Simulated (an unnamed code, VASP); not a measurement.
**One calculation of Ti4Al12O, two programs**

```
CELL_PARAMETERS angstrom
3.84475 3.84475 0.00000
-3.84475 3.84475 0.00000
0.00000 0.00000 8.62372
ATOMIC_POSITIONS crystal
Ti 0.02223 0.97753 0.99957
Ti 0.99738 0.49752 0.49734
Ti 0.50223 0.00236 0.49733
Ti 0.47730 0.52244 0.99958
Al 0.00535 0.99440 0.49857
Al 0.98811 0.48832 0.97844
Al 0.51144 0.01164 0.97843
Al 0.49424 0.50549 0.49855
Al 0.24983 0.24995 0.25747
Al 0.24978 0.74995 0.74187
Al 0.74979 0.24998 0.73190
Al 0.74978 0.74994 0.25748
Al 0.24979 0.24995 0.74636
Al 0.24977 0.74996 0.25061
Al 0.74983 0.24996 0.27914
Al 0.74980 0.74997 0.74635
O 0.74977 0.25003 0.06387
```

Alike in both runs: functional PBE; k mesh 3 × 3 × 2; occupations methfessel-paxton of order 1, width 0.1 eV; no spin polarisation.

The unnamed code relaxed the structure, and its values are those at the end. VASP's run is a single point on that final structure, the one shown.

```csv
,VASP,unnamed code
version,VASP 6.6.1,unnamed code
potentials or method,"VASP PAW PBE potentials, release 64 (Ti_sv, Al, O)",plane-wave PAW DFT
plane-wave cutoff (eV),520,420
valence electrons in the cell,90,90
```

```csv
,VASP,unnamed code,unnamed code less VASP
rms of the force components (eV/Å),0.006,0.004,-0.0020
```

The k mesh is coarse, so the values compare programs but aren't converged.

Run times:

|  | unnamed code | VASP |
| --- | --- | --- |
| wall time | 6.5 s | not given |
| run on | 8 threads | 1 core |
| processor | Intel Xeon Platinum 8488C (Sapphire Rapids) | AMD EPYC 9R45 (Zen 5) |
| launch command | `dft run input.yaml --threads 8 --pin off --max-ram 19783MiB --backend cpu --events-out ev --progress --plain --runs-dir out` | `mpirun -np 1 vasp_std > vasp.out` |

Each time is that of a single run on a host shared with other jobs, which can slow it. The unnamed code's time covers its whole relaxation, of 6 steps. The unnamed code was a development build.
